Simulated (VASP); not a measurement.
Write the native input for VASP 6.6.1 that does the following.

```
Task                   : single point
Functional             : PBE
Potentials or basis    : VASP PAW PBE potentials, release 64 (Pt, Te)
Cutoff                 : 500 eV
k mesh                 : 8 × 8 × 8
Occupations            : fermi-dirac, width 0.05 eV
Spin                   : no spin polarisation
Dipole correction      : no
Further INCAR settings : ALGO = Normal; EDIFF = 1e-06; NBANDS = 15
```

The structure of TePt lies in POSCAR:

```
TePt
1.0
    3.6289960469      0.0000000000      0.0000000000
    0.0000000000      3.6289960469      0.0000000000
    0.0000000000      0.0000000000      3.6289960469
Pt Te
1 1
Direct
    0.0000000000      0.0000000000      0.0000000000
    0.5000000000      0.5000000000      0.5000000000
```

These files were run (other wordings do the same):

INCAR

```
SYSTEM = TePt
ALGO = Normal
EDIFF = 1E-6
ENCUT = 500
GGA = PE
GGA_COMPAT = .False.
ISIF = 2
ISMEAR = -1
LASPH = .True.
LCHARG = .True.
LELF = .True.
LREAL = .False.
LVHAR = .True.
LWAVE = .False.
NBANDS = 15
NELM = 120
PREC = Accurate
SIGMA = 0.05
```

KPOINTS

```
k-points
0
Gamma
  8 8 8
  0 0 0
```

Potentials or basis: VASP PAW PBE potentials, release 64 (Pt, Te).

Command:

```sh
$ cat potpaw_PBE.64/Pt/POTCAR potpaw_PBE.64/Te/POTCAR > POTCAR
$ mpirun -np 1 vasp_std > vasp.out
```

Results of the run:

| Property | Result |
| --- | --- |
| Pressure | -13.4 GPa |
| Band gap on the k mesh | zero (bands 8 and 9 overlap by 2.87 eV) |

Caveat: the cell stands under tension; spin-orbit coupling is left out, which moves the levels of the heavy elements.

Wall time 15 s on 1 thread of Intel Xeon 8481C (shared host), peak memory 0.17 GiB.
